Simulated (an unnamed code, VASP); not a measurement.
SnGeP6: VASP beside the unnamed code

```
Sn Ge P
1.0
     3.62500    2.09289    3.48333
    -3.62500    2.09289    3.48333
     0.00000   -4.18579    3.48333
Sn Ge P
1 1 6
Direct
  0.74100 0.74100 0.74100
  0.22600 0.22600 0.22600
  0.29500 0.29500 0.77400
  0.22600 0.70500 0.70500
  0.29500 0.77400 0.29500
  0.77400 0.29500 0.29500
  0.70500 0.70500 0.22600
  0.70500 0.22600 0.70500
```

Alike in both runs: task relaxation of cell and atoms; functional PBE; k mesh 3 × 3 × 3; occupations gaussian, width 0.2 eV; no spin polarisation.

|  | VASP | unnamed code |
| --- | --- | --- |
| version | VASP 6.6.1 | unnamed code |
| potentials or method | VASP PAW PBE potentials, release 64 (Sn_d, Ge_d, P) | scalar-relativistic, plane waves, PAW |
| plane-wave cutoff (eV) | 600 | 420 |
| valence electrons in the cell | 58 | 58 |

The unnamed code gave:

* gap on the k mesh at the Fermi level, each at its own relaxed structure (eV): none
* relaxed volume (Å³/atom): 19.85
* relaxed length of the cell vector where the two differ most in proportion (Å): 5.433

Task: Which values does VASP return?

Result: gap on the k mesh at the Fermi level, each at its own relaxed structure (eV): none; relaxed volume (Å³/atom): 20.07; relaxed length of the cell vector where the two differ most in proportion (Å): 5.463.

A gap of «none» marks a metal or a gap that the smearing closes.

The k mesh is coarse, so the values compare programs but aren't converged.

How long it took:

- unnamed code: 33 s of wall time on 1 thread of an Intel Xeon Platinum 8259CL (Skylake/Cascade Lake), started by `dft run input.yaml --threads 1 --pin off --max-ram 2560MiB --backend cpu --events-out ev --progress --plain --runs-dir out`.

Each run was timed once on a host shared with other jobs, which can slow it. The unnamed code's time covers its whole relaxation, of 6 steps. The unnamed code was a development build.
